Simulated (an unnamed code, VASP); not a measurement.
**SrTiO3: VASP beside the unnamed code**

Contents of POSCAR:

```
SrTiO3
1.0
    3.9068515016      0.0000000000      0.0000000000
    0.0000000000      3.9068515016      0.0000000000
    0.0000000000      0.0000000000      3.7896459565
Sr Ti O
1 1 3
Direct
    0.0000000000      0.0000000000      0.0000000000
    0.5000000000      0.5000000000      0.5000000000
    0.5000000000      0.5000000000      0.0000000000
    0.5000000000      0.0000000000      0.5000000000
    0.0000000000      0.5000000000      0.5000000000
```

File INCAR.step1:

```
  PREC = Accurate
  ENCUT = 520
  EDIFF = 1E-5
  ISMEAR = 0
  SIGMA = 0.01
  LREAL = False
  LASPH = True
  NELM = 80
  ALGO = Normal
  ISIF = 2
  LWAVE = True
  LCHARG = False
  GGA = PE
  NBANDS = 28
  KPAR = 4
```

File INCAR.step2:

```
  PREC = Accurate
  ENCUT = 520
  EDIFF = 1E-6
  ISMEAR = 0
  SIGMA = 0.01
  LREAL = False
  LASPH = True
  NELM = 80
  ALGO = Normal
  ISIF = 2
  LWAVE = False
  LCHARG = False
  GGA = PE
  LHFCALC = True
  HFSCREEN = 0.2079
  PRECFOCK = Fast
  ISTART = 1
  NBANDS = 28
  KPAR = 4
```

Contents of KPOINTS:

```
Automatic mesh
0
Gamma
  4 4 4
```

Input for the unnamed code:

```yaml
crystal:
  lattice:
    - [3.9068515016, 0.0, 0.0]
    - [0.0, 3.9068515016, 0.0]
    - [0.0, 0.0, 3.7896459565]
  atoms:
    - { symbol: Sr, position: [0.0, 0.0, 0.0] }
    - { symbol: Ti, position: [0.5, 0.5, 0.5] }
    - { symbol: O, position: [0.5, 0.5, 0.0] }
    - { symbol: O, position: [0.5, 0.0, 0.5] }
    - { symbol: O, position: [0.0, 0.5, 0.5] }
kpoints:
  mp_grid: { grid: [4, 4, 4] }
  band_path:
    path: [[0.0, 0.0, 0.0], [0.0, 0.5, 0.0], [0.5, 0.5, 0.0], [0.5, 0.5, 0.5]]
    npoints: 1
hamiltonian:
  xc: hse06
scf:
  occupations: { method: fixed }
  n_extra_bands: 5
output:
  forces: true
  stress: true
  eigenvalues: true
```

Change from the starting cell: uniaxial_z strain -3.0%.

Alike in both runs: task single point; functional HSE06; k mesh 4 × 4 × 4; no spin polarisation.

|  | VASP | unnamed code |
| --- | --- | --- |
| version | VASP 6.6.1 | unnamed code |
| potentials or method | VASP PAW PBE potentials, release 64 (Sr_sv, Ti_sv, O) | plane waves, PAW |
| plane-wave cutoff (eV) | 520 | 420 |
| occupations | gaussian, width 0.01 eV | fixed |
| valence electrons in the cell | 40 | 40 |

|  | VASP | unnamed code | unnamed code less VASP |
| --- | --- | --- | --- |
| gap on the k mesh at the Fermi level (eV) | 3.31 | 3.36 | +0.040 |
| pressure (GPa) | 5.3 | 4.6 | -0.68 |
| traceless stress, the component that is largest in VASP (GPa) | 5.80 | 5.73 | -0.067 |

The unnamed code's warnings: stress exchange threshold loose, stress scf threshold loose.

How long it took:

- unnamed code: 34 s of wall time on 1 NVIDIA H100 GPU, with 2 threads of an AMD EPYC 7R13 (Zen 3).

Each time is that of a single run on a shared host, so it is rough. A time includes anything else that the run computed. The unnamed code was a development build. These times show the scale of the cost.
